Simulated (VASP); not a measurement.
Crystal: CeO.

```xyz
2
Lattice="2.8881 0.0000 0.0000 0.0000 2.8881 0.0000 0.0000 0.0000 2.8881" Properties=species:S:1:pos:R:3 pbc="T T T"
Ce    0.0000    0.0000    0.0000
O     1.4440    1.4440    1.4440
```

Base run:

- Program: VASP 6.6.1
- Functional: LDA
- Potentials or basis: VASP PAW LDA potentials, release 64 (Ce, O)
- Cutoff: 600 eV
- k mesh: 7 × 7 × 7
- Occupations: gaussian, width 0.05 eV
- Spin: collinear spin, ferromagnetic start
- Starting moments: [1.0, 0.0] μB

Its results: pressure 25.2 GPa; net moment 0.37 μB per cell.

Task: The run is repeated on the same cell with these changes: moments at the start from [1.0, 0.0] to [0.35, 0.0]. What comes out?

Result: Pressure 24.9 GPa; net moment 0.00 μB per cell.

Caveats: the magnetic or orbital state may not be the lowest; the cell stands under pressure.

Time and hardware: of two timed runs behind this (LDA single point; inputs of 2 atoms), the shorter needed 9.1 s of wall time and the longer 36 s, on one MPI rank of Intel Xeon 8481C. Launch command: `mpirun -np 1 vasp_std > vasp.out`. The hosts were shared with other jobs.
